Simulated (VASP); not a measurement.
## TaN: single point with LDA

Crystal: TaN.

```
Ta N
1.0
     0.00000    2.17476    2.17476
     2.17476    0.00000    2.17476
     2.17476    2.17476    0.00000
Ta N
1 1
Cartesian
  0.0000 0.0000 0.0000
  2.1748 2.1748 2.1748
```

```json
{
 "Program": "VASP 6.6.1",
 "Task": "single point",
 "Functional": "LDA",
 "Potentials or basis": "VASP PAW LDA potentials, release 64 (Ta_pv, N)",
 "Cutoff": "600 eV",
 "k mesh": "8 × 8 × 8",
 "Occupations": "gaussian, width 0.1 eV",
 "Spin": "no spin polarisation",
 "Dipole correction": "no",
 "Further INCAR settings": "ALGO = Normal; EDIFF = 1e-06; NBANDS = 15"
}
```

```json
{
 "Pressure": "1.9 GPa",
 "Band gap on the k mesh": "zero (bands 8 and 9 overlap by 4.21 eV)"
}
```

Levels at points of the mesh, in eV from the Fermi level:
| k point | band 4 | band 5 | band 6 | band 7 | band 8 | band 9 | band 10 | band 11 | band 12 | band 13 |
| --- | --- | --- | --- | --- | --- | --- | --- | --- | --- | --- |
| (0.00, 0.00, 0.00) | -18.93 | -3.91 | -3.91 | -3.91 | -2.27 | -2.27 | -2.27 | -0.04 | -0.04 | 1.97 |
| (0.50, 0.00, 0.00) | -15.60 | -10.65 | -7.86 | -7.86 | 1.94 | 1.94 | 2.06 | 4.01 | 7.82 | 7.82 |
| (0.50, 0.50, 0.00) | -17.65 | -6.65 | -5.75 | -4.69 | -4.69 | 2.12 | 3.68 | 3.68 | 4.94 | 7.12 |

Wall time 15 s on 1 thread of Intel Xeon 8481C, with other jobs on the host, peak memory 0.15 GiB.

Caveat: spin-orbit coupling is left out, which moves the levels of the heavy elements.
